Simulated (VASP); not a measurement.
Li2ZnO2:

```xyz
10
Lattice="4.6430 -0.0084 0.0674 -0.0084 4.5243 0.0311 0.0674 0.0311 4.6120" Properties=species:S:1:pos:R:3 pbc="T T T"
Li    1.0595    1.0437    1.2521
Li    3.3173    3.6171    1.2024
Li    3.4989    1.0428    3.3788
Li    1.2559    3.3125    3.6838
Zn   -0.0546    0.1273   -0.1225
Zn    2.5228    2.5066    2.4227
O     3.5532    3.3057    3.5033
O     1.4318    1.0659    3.4865
O     1.1400    3.3614    1.3052
O     3.4337    1.0783    1.0849
```

| Quantity | Value |
| --- | --- |
| Program | VASP 6.6.1 |
| Task | relaxation of cell and atoms |
| Functional | PBE |
| Potentials or basis | VASP PAW PBE potentials, release 64 (Li_sv, Zn, O) |
| Cutoff | 600 eV |
| k mesh | 4 × 4 × 4 |
| Occupations | gaussian, width 0.1 eV |
| Spin | no spin polarisation |

At the start: pressure 11.3 GPa; volume 9.69 Å³/atom.

Q: How do energy, volume and symmetry change on relaxing?

A: Over 56 steps the energy falls by 766.8 meV/atom and the volume is 11.36 Å³/atom (+17.3 %); space group P1 (No. 1, to 0.1 Å) before, Cm (No. 8, to 0.1 Å).

Step by step:
| step | energy change (eV) | largest force (eV/Å) | pressure (GPa) | volume (Å³) |
| --- | --- | --- | --- | --- |
| 1 | 0.0000 | 6.0097 | 11.25 | 96.86 |
| 3 | -1.2821 | 1.0811 | 0.50 | 103.99 |
| 5 | -1.5646 | 1.0941 | -1.00 | 105.65 |
| 7 | -1.8286 | 3.9952 | -1.02 | 112.51 |
| 9 | -2.3394 | 2.6076 | -2.64 | 109.51 |
| 11 | -3.1877 | 2.4587 | -0.67 | 110.06 |
| 13 | -3.3075 | 2.2767 | 0.61 | 110.25 |
| 15 | -4.4439 | 1.5981 | -0.28 | 111.08 |
| 17 | -4.8446 | 1.9889 | 0.65 | 111.72 |
| 19 | -5.3746 | 1.0918 | -0.69 | 113.42 |
| 21 | -5.8407 | 1.0393 | 0.70 | 112.54 |
| 23 | -6.0147 | 0.7051 | 0.05 | 113.49 |
| 25 | -6.1561 | 0.9365 | -0.86 | 114.37 |
| 27 | -6.3596 | 1.8395 | 1.63 | 112.92 |
| 29 | -6.4854 | 1.6502 | 1.46 | 112.87 |
| 31 | -6.7331 | 1.6300 | 0.11 | 112.47 |
| 33 | -6.7720 | 1.4899 | 0.32 | 112.58 |
| 35 | -7.1266 | 1.4971 | -1.52 | 112.86 |
| 37 | -7.3145 | 1.1399 | 0.86 | 111.20 |
| 39 | -7.4751 | 0.6815 | 1.48 | 111.42 |
| 41 | -7.5894 | 0.3225 | -1.22 | 114.55 |
| 43 | -7.6301 | 0.2791 | 0.29 | 112.75 |
| 45 | -7.6478 | 0.2770 | 0.40 | 112.74 |
| 47 | -7.6589 | 0.2049 | -0.24 | 113.53 |
| 49 | -7.6645 | 0.1672 | -0.07 | 113.58 |
| 51 | -7.6665 | 0.0735 | 0.05 | 113.50 |
| 53 | -7.6675 | 0.0405 | 0.03 | 113.56 |
| 55 | -7.6678 | 0.0306 | -0.05 | 113.62 |
| 56 | -7.6679 | 0.0209 | -0.01 | 113.57 |

Final structure:
```
Li Zn O
1.0
     4.81574    0.43942   -0.26514
     0.48765    5.01582   -0.44020
    -0.35087   -0.47484    4.80001
Li Zn O
4 2 4
Direct
  0.09236 0.99085 0.51606
  0.58473 0.99097 0.00742
  0.55992 0.10330 0.54018
  0.19223 0.59367 0.90629
  0.06454 0.12683 0.03686
  0.68382 0.59907 0.41560
  0.86512 0.82766 0.73258
  0.29546 0.22124 0.80463
  0.36717 0.82757 0.23455
  0.79465 0.21884 0.30583
```

Caveat: the cutoff is under 1.25 times the usual one of these potentials, so pressure, stress and relaxed cells hold a basis-set (Pulay) error; the volume moved by over 15 % at a fixed basis, so the end points are rough.

Time and hardware: the PBE cell relaxation behind this (10 atoms in its input) took 61 min on one MPI rank of AMD EPYC 9R45 (Zen 5). Command: `mpirun -np 1 vasp_std > vasp.out`. The host was shared with other jobs, which can slow a run.
